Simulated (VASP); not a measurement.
## SiRu (vib): single point with LDA

The system is SiRu (vib).

```
Si Ru
1.0
     2.89401    0.00000    0.00000
     0.00000    2.89401    0.00000
     0.00000    0.00000    2.89401
Si Ru
1 1
Cartesian
  1.4470 1.4470 1.4470
  0.0000 0.0000 0.0000
```

```json
{"Program": "VASP 6.6.1", "Task": "single point", "Functional": "LDA", "Potentials or basis": "VASP PAW LDA potentials, release 64 (Si, Ru_pv)", "Cutoff": "500 eV", "k mesh": "12 × 12 × 12", "Occupations": "fermi-dirac, width 0.15 eV", "Spin": "no spin polarisation", "Dipole correction": "no", "Further INCAR settings": "ALGO = Normal; EDIFF = 1e-06; NBANDS = 16"}
```

The pressure is 0.7 GPa. The band gap on the k mesh is zero (band 9 reaches 14.57 eV, above the bottom of band 10 at 13.74 eV).

Levels at points of the mesh, in eV from the Fermi level:
```
           k point  band 6  band 7  band 8  band 9  band 10  band 11  band 12  band 13
(0.00, 0.00, 0.00)   -5.42   -1.00   -1.00   -1.00     2.58     2.58     2.58     9.48
(0.50, 0.00, 0.00)   -4.41   -3.52   -3.52   -0.65     1.14     5.32     8.99     8.99
(0.50, 0.50, 0.00)   -4.38   -4.38   -2.66   -2.66     0.62     3.40     4.47     5.91
(0.50, 0.50, 0.50)   -7.38   -3.27    0.73    0.73     2.75     2.75     2.75     6.58
```

Run time: 31 s on 1 thread of AMD EPYC 7R43 64-Core Processor (Zen 3), on a shared host, peak memory 0.11 GiB.
